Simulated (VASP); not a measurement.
Wanted: the native input for a VASP 6.6.1 run.

* Task: single point
* Functional: PBE
* Potentials or basis: VASP PAW PBE potentials, release 64 (Ga_d, Sn_d, Se)
* Cutoff: 500 eV
* k mesh: 2 × 2 × 2
* Occupations: gaussian, width 0.15 eV
* Spin: no spin polarisation
* Dipole correction: no
* Further INCAR settings: ALGO = Normal; EDIFF = 1e-06; NBANDS = 77

The structure of Ga2SnSe4 lies in POSCAR:

```
Ga2SnSe4
1.0
    0.0000000000      5.7074017451      5.7074017451
    5.7074017451      0.0000000000      5.7074017451
    5.7074017451      5.7074017451      0.0000000000
Ga Sn Se
4 2 8
Direct
    0.6250000000      0.1250000000      0.1250000000
    0.1250000000      0.1250000000      0.1250000000
    0.1250000000      0.6250000000      0.1250000000
    0.1250000000      0.1250000000      0.6250000000
    0.5000000000      0.5000000000      0.5000000000
    0.7500000000      0.7500000000      0.7500000000
    0.9200266409      0.3599911197      0.3599911197
    0.3599911197      0.9200266409      0.3599911197
    0.3599911197      0.3599911197      0.9200266409
    0.3599911197      0.3599911197      0.3599911197
    0.8900088803      0.8900088803      0.3299733591
    0.8900088803      0.3299733591      0.8900088803
    0.3299733591      0.8900088803      0.8900088803
    0.8900088803      0.8900088803      0.8900088803
```

These files were run (other wordings do the same):

INCAR

```
SYSTEM = Ga2SnSe4
  PREC = Accurate
  ENCUT = 500
  EDIFF = 1E-6
  ISMEAR = 0
  SIGMA = 0.15
  LREAL = .False.
  LASPH = .True.
  NELM = 120
  ALGO = Normal
  ISIF = 2
  LWAVE = .False.
  LCHARG = .False.
  GGA = PE
  NBANDS = 77
  GGA_COMPAT = .False.
```

KPOINTS

```
regular mesh
0
Gamma
  2 2 2
  0 0 0
```

Potentials or basis: VASP PAW PBE potentials, release 64 (Ga_d, Sn_d, Se).

The run is started by

```bash
$ cat potpaw_PBE.64/Ga_d/POTCAR potpaw_PBE.64/Sn_d/POTCAR potpaw_PBE.64/Se/POTCAR > POTCAR
$ mpirun -np 1 vasp_std > vasp.out
```

Results of the run:

```
Pressure               : -0.2 GPa
Largest force          : 0.041 eV/Å
Band gap on the k mesh : zero (bands 64 and 65 overlap by 0.75 eV)
```

Caveat: the k points lie up to 0.48 Å⁻¹ apart, too coarse for converged energies and pressures of a metal; spin-orbit coupling is left out, which moves the levels of the heavy elements.

Wall time 2.4 min on 1 thread of Intel(R) Xeon(R) Processor (Emerald Rapids), on a shared host, peak memory 0.52 GiB.
